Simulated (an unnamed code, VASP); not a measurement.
Two plane-wave programs on CsH

```
Cs H
1.0
     3.04027    3.04027    0.00000
    -3.04027    3.04027    0.00000
     0.00000    0.00000    6.46837
Cs H
2 2
Direct
  0.00000 0.00000 0.00000
  0.50000 0.50000 0.50000
  0.50000 0.50000 0.00000
  0.00000 0.00000 0.50000
```

Alike in both runs: task single point; functional LDA; k mesh 6 × 6 × 6; occupations gaussian, width 0.02 eV; no spin polarisation.

```csv
,VASP,unnamed code
version,VASP 6.6.1,unnamed code
potentials or method,"VASP PAW LDA potentials, release 64 (Cs_sv, H)","scalar-relativistic, plane waves, PAW"
plane-wave cutoff (eV),520,420
valence electrons in the cell,20,20
```

```tsv
	VASP	unnamed code	unnamed code less VASP
gap on the k mesh at the Fermi level (eV)	1.79	1.82	+0.024
least direct gap on the mesh (eV)	1.79	1.82	+0.024
pressure (GPa)	-0.4	-0.5	-0.04
traceless stress, the component that is largest in VASP (GPa)	-1.00	-0.97	+0.028
```

LDA's correlation is that of Perdew and Zunger in VASP and of Perdew and Wang (1992) in the unnamed code.

Neither program's run includes spin-orbit coupling.

Run times:

- unnamed code: 7.6 s of wall time on 1 thread of an Arm Neoverse V1, started by `dft run input.yaml --threads 1 --pin off --max-ram 2560MiB --backend cpu --events-out ev --progress --plain --runs-dir out`.

Each time is that of a single run on a host shared with other jobs, which can slow it. A run may also have computed things that aren't shown. The unnamed code was a development build.
